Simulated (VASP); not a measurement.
A run of VASP 6.6.1 is set up as follows.

Contents of INCAR:

```
ALGO = Normal
EDIFF = 1E-6
ENCUT = 520
GGA = PE
ISIF = 2
ISMEAR = 0
LASPH = T
LCHARG = F
LREAL = F
LWAVE = F
NBANDS = 31
NELM = 100
PREC = Accurate
SIGMA = 0.1
```

KPOINTS

```
k-points
0
Gamma
  4 4 6
```

File POSCAR:

```
Al2B3N5
1.0
    2.3191602932     -7.0804407282     -0.1286405770
    2.3191602932      7.0804407282     -0.1286405770
   -1.7463352478      0.0000000000      3.4117413823
Al B N
2 3 5
Direct
    0.5942662104      0.2032422708      1.0123840511
    0.2032422708      0.5942662104      1.0123840511
    0.8099246521      0.9844682243      0.9971749263
    0.3894889569      0.3894889569      1.0006093116
    0.9844682243      0.8099246521      0.9971749263
    0.1290156902      0.2981109951      1.0017922771
    0.7170934848      0.7170934848      0.9971516377
    0.2981109951      0.1290156902      1.0017922771
    0.9513474922      0.5852070732      0.9830158709
    0.5852070732      0.9513474922      0.9830158709
```

Potentials or basis: VASP PAW PBE potentials, release 64 (Al, B, N).

The run is started by

```bash
$ cat potpaw_PBE.64/Al/POTCAR potpaw_PBE.64/B/POTCAR potpaw_PBE.64/N/POTCAR > POTCAR
$ mpirun -np 1 vasp_std > vasp.out
```

(1) What does it give for the largest force?

(2) What does it give for the pressure?

(3) Estimate the band gap on the k mesh.

## Answers

(1) 0.050 eV/Å.

(2) -0.1 GPa.

(3) 2.66 eV (least direct gap 3.26 eV).

The PBE single point behind this (10 atoms in its input) needed 81 s of wall time on one MPI rank of AMD EPYC 9R45 (Zen 5). The host was shared, so the time is rough.
